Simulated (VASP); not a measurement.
A run of VASP 6.6.1:

The input INCAR:

```
PREC = Accurate
ENCUT = 520
EDIFF = 1E-7
ISMEAR = 0
SIGMA = 0.1
LREAL = F
LASPH = T
NELM = 150
ALGO = Fast
ISIF = 2
LWAVE = F
LCHARG = F
ISPIN = 2
MAGMOM = 0 0 0 0 0 0 1
LORBIT = 11
LMAXMIX = 4
LDIPOL = T
IDIPOL = 3
DIPOL = 0.5 0.5 0.315
NBANDS = 50
```

KPOINTS

```
Automatic mesh
0
Gamma
  6 6 1
```

Contents of POSCAR:

```
Ta6F
1.0
    4.6002247516      0.0000000000      0.0000000000
   -2.3001123758      3.9839114980      0.0000000000
    0.0000000000      0.0000000000     21.4017722141
Ta F
6 1
Direct
    0.6666666667      0.3333333333      0.1869004099
    0.3333333333      0.6666666667      0.2307760729
    0.0000000000      0.0000000000      0.2746517360
    0.6666666667      0.3333333333      0.3157775353
    0.3333333333      0.6666666667      0.3543568624
    0.0000000000      0.0000000000      0.3925736677
    0.2222222222     -0.2222222222      0.4533163010
```

Potentials or basis: VASP PAW LDA potentials, release 64 (Ta_pv, F).

Command:

```console
$ cat potpaw_LDA.64/Ta_pv/POTCAR potpaw_LDA.64/F/POTCAR > POTCAR
$ mpirun -np 1 vasp_std > vasp.out
```

Hardware: 1 thread of Oxide Virtual Turin-like Processor, on a shared host.

**Question.** Estimate the wall time of this run.

**Answer.** Wall time 34 min on 1 thread of Oxide Virtual Turin-like Processor, with other jobs on the host, peak memory 0.59 GiB. Counts: scf iterations 37, k points 13.
